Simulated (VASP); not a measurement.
Here is a VASP 6.6.1 calculation.

The input INCAR:

```
SYSTEM = AlN
  PREC = Accurate
  ENCUT = 520
  EDIFF = 1E-6
  ISMEAR = 0
  SIGMA = 0.05
  LREAL = .FALSE.
  LASPH = .TRUE.
  NELM = 120
  ALGO = Normal
  ISIF = 2
  LWAVE = .FALSE.
  LCHARG = .FALSE.
  LDIPOL = .TRUE.
  IDIPOL = 3
  DIPOL = 0.5 0.5 0.391
  GGA = PE
  IVDW = 12
  NBANDS = 16
  GGA_COMPAT = .FALSE.
  NELMDL = -8
```

The input KPOINTS:

```
Automatic mesh
0
G
  9 9 1
  0 0 0
```

The input POSCAR:

```
AlN
1.0
    3.1210849907      0.0000000000      0.0000000000
   -1.5605424954      2.7029388893      0.0000000000
    0.0000000000      0.0000000000     17.5000000000
Al N
2 2
Direct
    0.3333333333      0.6666666667      0.2571428571
    1.1111111111     -0.1111111111      0.5257142857
    0.6666666667      0.3333333333      0.2571428571
    0.7777777778      0.2222222222      0.5257142857
```

Potentials or basis: VASP PAW PBE potentials, release 64 (Al, N).

Run with:

```sh
$ cat potpaw_PBE.64/Al/POTCAR potpaw_PBE.64/N/POTCAR > POTCAR
$ mpirun -np 1 vasp_std > vasp.out
```

Task: Estimate the dispersion energy per atom.

Result: -0.111 eV.

Task: What does it give for the largest force?

Result: 0.054 eV/Å.

Task: Predict the band gap on the k mesh.

Result: 2.52 eV, indirect (least direct gap 3.27 eV).

Forces in eV/Å, atoms in the order of the input:
```
Al   0.002 -0.001  0.054
Al  -0.002  0.001 -0.054
N   -0.004  0.002  0.004
N    0.004 -0.002 -0.004
```

Cost: the PBE+D3(BJ) single point behind this (4 atoms in its input) needed 40 s of wall time on one MPI rank of Intel Xeon 6975P-C (Granite Rapids). The host was shared with other jobs.
